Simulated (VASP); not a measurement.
**MgSe2: single point with PBE**

MgSe2:

```
CELL_PARAMETERS angstrom
4.29053 0.00000 0.00000
0.00000 7.82294 0.00000
0.00000 0.00000 4.72028
ATOMIC_POSITIONS crystal
Mg 0.50000 0.00000 0.50000
Mg 0.00000 0.50000 0.00000
Se 0.93614 0.13131 0.00000
Se 0.06386 0.86869 0.00000
Se 0.43614 0.36869 0.50000
Se 0.56386 0.63131 0.50000
```

* Program: VASP 6.6.1
* Task: single point
* Functional: PBE
* Potentials or basis: VASP PAW PBE potentials, release 64 (Mg, Se)
* Cutoff: 520 eV
* k mesh: 4 × 2 × 4
* Occupations: gaussian, width 0.1 eV
* Spin: no spin polarisation

The pressure is 3.8 GPa and the largest force is 5.527 eV/Å. The band gap on the k mesh is zero (band 14 reaches 3.49 eV, above the bottom of band 15 at 2.41 eV).

Forces on the atoms (eV/Å):
```
Mg   0.000  0.000  0.000
Mg   0.000  0.000  0.000
Se  -2.659  4.845  0.000
Se   2.659 -4.845  0.000
Se  -2.659 -4.845  0.000
Se   2.659  4.845  0.000
```

Stress tensor (GPa, compression positive):
```
-0.96  0.00  0.00
 0.00 19.89  0.00
 0.00  0.00 -7.43
```

Levels at points of the mesh, in eV from the Fermi level:
```tsv
k point	band 11	band 12	band 13	band 14	band 15	band 16	band 17	band 18
(0.00, 0.00, 0.00)	-2.03	-1.71	-0.30	0.53	0.54	0.62	0.93	1.93
(0.50, 0.00, 0.00)	-1.51	-1.51	-0.70	-0.70	0.90	0.90	2.55	2.55
(0.00, 0.50, 0.00)	-1.67	-1.67	-0.48	-0.48	-0.25	-0.25	3.64	3.64
(0.50, 0.50, 0.00)	-1.02	-1.02	-0.79	-0.79	0.75	0.75	1.87	1.87
(0.00, 0.00, 0.50)	-1.43	-1.43	-0.82	-0.82	2.09	2.09	2.09	2.09
(0.50, 0.00, 0.50)	-2.71	-2.71	0.38	0.38	0.99	0.99	1.51	1.51
(0.00, 0.50, 0.50)	-1.02	-1.02	-0.72	-0.72	0.92	0.92	3.11	3.11
(0.50, 0.50, 0.50)	-1.37	-1.37	-0.96	-0.96	-0.55	-0.55	4.67	4.67
```

Wall time 48 s on 1 thread of Intel(R) Xeon(R) Platinum 8488C (Sapphire Rapids), with other jobs on the host, peak memory 0.26 GiB.

Caveat: the k points lie up to 0.40 Å⁻¹ apart; forces of over 1 eV/Å act on the atoms, so gaps and moduli don't describe the material at rest.
